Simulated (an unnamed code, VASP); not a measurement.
# SiO2 in VASP and in the unnamed code

```
Si O
1.0
     0.00000    2.21640    2.21640
     2.21640    0.00000    2.21640
     2.21640    2.21640    0.00000
Si O
1 2
Direct
  0.00000 0.00000 0.00000
  0.25000 0.25000 0.25000
  0.75000 0.75000 0.75000
```

Change from the starting cell: hydrostatic strain -2.1%.

Alike in both runs: task single point; functional PBE; k mesh 10 × 10 × 10; occupations fermi-dirac, width 0.02 eV; no spin polarisation.

```csv
,VASP,unnamed code
version,VASP 6.6.1,unnamed code
potentials or method,"VASP PAW PBE potentials, release 64 (Si, O)","plane waves, PAW"
plane-wave cutoff (eV),520,420
valence electrons in the cell,16,16
```

|  | VASP | unnamed code | unnamed code less VASP |
| --- | --- | --- | --- |
| gap on the k mesh at the Fermi level (eV) | 2.11 | 2.14 | +0.033 |
| pressure (GPa) | 33.0 | 32.6 | -0.37 |

Both programs put the cell under a high pressure, so it lies far from rest at this level. The functional is the same, so the differences come from potentials, cutoffs and numerics.

How long it took:

- unnamed code: 0.57 s of wall time on 4 threads (processor not recorded), started by `dft run input.yaml --threads 4 --pin off --max-ram 3686MiB --backend cpu --events-out ev --progress --plain --runs-dir out`.

Each time is that of a single run on a shared host, so it is rough. A run may also have computed things that aren't shown. The unnamed code was a development build. These times show the scale of the cost.
